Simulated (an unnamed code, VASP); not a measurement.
## One calculation of CaTiS2, two programs

The input INCAR:

```
SYSTEM = CaTiS2
PREC = Accurate
ENCUT = 520
EDIFF = 1E-6
ISMEAR = -1
SIGMA = 0.05
LREAL = .False.
LASPH = .True.
NELM = 60
ALGO = Normal
ISIF = 2
LWAVE = .False.
LCHARG = .False.
GGA = PE
NBANDS = 25
```

File KPOINTS:

```
regular mesh
0
Gamma
  8 8 4
  0 0 0
```

POSCAR

```
CaTiS2
1.0
    3.6451379062      0.0000000000      0.0000000000
   -1.8225689531      3.1567820271      0.0000000000
    0.0000000000      0.0000000000      6.5415020000
Ti Ca S
1 1 2
Direct
   -0.0068820000      0.0013060000      0.0014860000
   -0.0002990000      0.0008700000      0.5045340000
    0.6787160000      0.3383800000      0.2243790000
    0.3428630000      0.6695410000      0.7836090000
```

File input.yaml:

```yaml
crystal:
  lattice:
    - [3.6451379062, 0.0, 0.0]
    - [-1.8225689531, 3.1567820271, 0.0]
    - [0.0, 0.0, 6.541502]
  atoms:
    - { symbol: Ti, position: [-0.006882, 0.001306, 0.001486] }
    - { symbol: Ca, position: [-0.000299, 0.00087, 0.504534] }
    - { symbol: S, position: [0.678716, 0.33838, 0.224379] }
    - { symbol: S, position: [0.342863, 0.669541, 0.783609] }
hamiltonian:
  xc: pbe
  pseudopotentials: { kind: paw }
kpoints:
  mp_grid: { grid: [8, 8, 4] }
scf:
  occupations: { method: fermi_dirac, width: 0.05 }
output:
  forces: true
  stress: true
  eigenvalues: true
```

Change from the starting cell: atoms moved at random, drawn with an rms of 0.05 Å.

Alike in both runs: task single point; functional PBE; k mesh 8 × 8 × 4; occupations fermi-dirac, width 0.05 eV; no spin polarisation.

|  | VASP | unnamed code |
| --- | --- | --- |
| version | VASP 6.6.1 | unnamed code |
| potentials or method | VASP PAW PBE potentials, release 64 (Ti_sv, Ca_sv, S) | unnamed-code PAW |
| plane-wave cutoff (eV) | 520 | 420 |
| valence electrons in the cell | 34 | 34 |

VASP gave:

| Item | Value |
| --- | --- |
| gap on the k mesh at the Fermi level (eV) | none |
| pressure (GPa) | 0.5 |
| rms of the force components (eV/Å) | 0.173 |

**Question.** Which values does the unnamed code return?

**Answer.** gap on the k mesh at the Fermi level (eV): none; pressure (GPa): 0.3; rms of the force components (eV/Å): 0.171.

Atom by atom the forces differ by 0.006 eV/Å (rms over components). A gap of «none» marks a metal or a gap that the smearing closes.

Cost of the runs:

|  | VASP | unnamed code |
| --- | --- | --- |
| wall time | not given | 13 s |
| run on | 1 core | 2 threads |
| processor | Intel Xeon Platinum 8488C (Sapphire Rapids) | Arm Neoverse V1 |
| launch command | `mpirun -np 1 vasp_std > vasp.out` | `dft run input.yaml --threads 2 --pin off --max-ram 5120MiB --backend cpu --events-out ev --progress --plain --runs-dir out` |

Each run was timed once on a shared host, so it is rough. A time includes anything else that the run computed. The unnamed code was a development build.
